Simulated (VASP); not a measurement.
Set up this calculation in VASP 6.6.1, as the native input.

```yaml
Task: relaxation of cell and atoms
Functional: PBE
Potentials_or_basis: VASP PAW PBE potentials, release 64 (Ta_pv, W_sv, N)
Cutoff: 600 eV
k_mesh: 6 × 6 × 6
Occupations: gaussian, width 0.1 eV
Spin: no spin polarisation
Dipole_correction: no
Further_INCAR_settings: ALGO = Normal; EDIFF = 1e-06; IBRION = 2; EDIFFG = -0.04; NSW = 90; ISIF = 3
```

The structure of Ta3WN2 lies in POSCAR:

```
Ta3WN2
1.0
    2.4873549800      1.4360750700      3.9877638000
   -2.4873549800      1.4360750700      3.9877638000
    0.0000000000     -2.8721501400      3.9877638000
Ta W N
3 1 2
Direct
    0.5000000000      0.0000000000      0.0000000000
    0.0000000000      0.0000000000      0.5000000000
    0.0000000000      0.5000000000      0.0000000000
    0.0000000000      0.0000000000      0.0000000000
    0.3767787200      0.3767787200      0.3767787200
    0.6232212800      0.6232212800      0.6232212800
```

The cell was generated, and may not be a known phase.

One way to write it, as run:

INCAR

```
SYSTEM = Ta3WN2
PREC = Accurate
ENCUT = 600
EDIFF = 1E-6
ISMEAR = 0
SIGMA = 0.1
LREAL = .FALSE.
LASPH = .TRUE.
NELM = 100
ALGO = Normal
ISIF = 3
LWAVE = .FALSE.
LCHARG = .FALSE.
GGA = PE
IBRION = 2
NSW = 90
EDIFFG = -0.04
```

KPOINTS

```
regular mesh
0
G
  6 6 6
  0 0 0
```

Potentials or basis: VASP PAW PBE potentials, release 64 (Ta_pv, W_sv, N).

Command:

```console
$ cat potpaw_PBE.64/Ta_pv/POTCAR potpaw_PBE.64/W_sv/POTCAR potpaw_PBE.64/N/POTCAR > POTCAR
$ mpirun -np 1 vasp_std > vasp.out
```

It gave:

```
Relaxed volume                        : 22.42 Å³/atom
Relaxed cell                          : a = 5.179 Å, b = 5.179 Å, c = 5.179 Å, α = 81.27°, β = 81.27°, γ = 81.27°
Space group after relaxing (to 0.1 Å) : R-3m (No. 166)
Energy gained by relaxing             : 1717.0 meV/atom
Ionic steps                           : 54
Pressure after relaxing               : 0.0 GPa
Band gap on the k mesh                : zero (an odd number of electrons rules out a gap without spin polarisation)
```

Caveat: the volume moved by over 15 % at a fixed basis, so the end points are rough; spin-orbit coupling is left out, which moves the levels of the heavy elements.

Run time: 37 min on 1 thread of Intel(R) Xeon(R) 6975P-C (Granite Rapids) (shared host), peak memory 0.33 GiB.
